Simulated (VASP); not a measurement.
Input of a VASP 6.6.1 run:

Contents of INCAR:

```
PREC = Accurate
ENCUT = 450
EDIFF = 1E-7
ISMEAR = 0
SIGMA = 0.1
LREAL = False
LASPH = True
NELM = 120
ALGO = Normal
ISIF = 2
LWAVE = False
LCHARG = False
LDIPOL = True
IDIPOL = 3
DIPOL = 0.5 0.5 0.374
GGA = PE
IBRION = 2
NSW = 36
EDIFFG = -0.025
GGA_COMPAT = False
NELMIN = 4
NELMDL = -8
```

KPOINTS

```
regular mesh
0
Gamma
  9 9 1
```

Contents of POSCAR:

```
Ti3S
1.0
    2.9075446924      0.0000000000      0.0000000000
   -1.4537723462      2.5180075663      0.0000000000
    0.0000000000      0.0000000000     19.9935258682
Ti S
3 1
Selective dynamics
Direct
    0.6666666667      0.3333333333      0.2000647623  F F F
    0.3333333333      0.6666666667      0.3124429313  F F F
    0.0000000000      0.0000000000      0.4248138084  F F F
    0.0000000000      0.0000000000      0.5578568754  F F T
```

Potentials or basis: VASP PAW PBE potentials, release 64 (Ti_sv, S).

The run is started by

```console
$ cat potpaw_PBE.64/Ti_sv/POTCAR potpaw_PBE.64/S/POTCAR > POTCAR
$ mpirun -np 1 vasp_std > vasp.out
```

Question: Predict the energy gained by relaxing.

Answer: 94.9 meV/atom.

Question: Estimate the band gap on the k mesh.

Answer: Zero (bands 21 and 22 overlap by 1.06 eV).

Final structure:
```
Ti S
1.0
     2.90754    0.00000    0.00000
    -1.45377    2.51801    0.00000
     0.00000    0.00000   19.99353
Ti S
3 1
Direct
  0.66667 0.33333 0.20006
  0.33333 0.66667 0.31244
  0.00000 0.00000 0.42481
  0.00000 0.00000 0.53771
```

Time and hardware: the PBE relaxation behind this (4 atoms in its input) took 12 min of wall time on one MPI rank of virtual AMD Turin. The host was shared with other jobs.
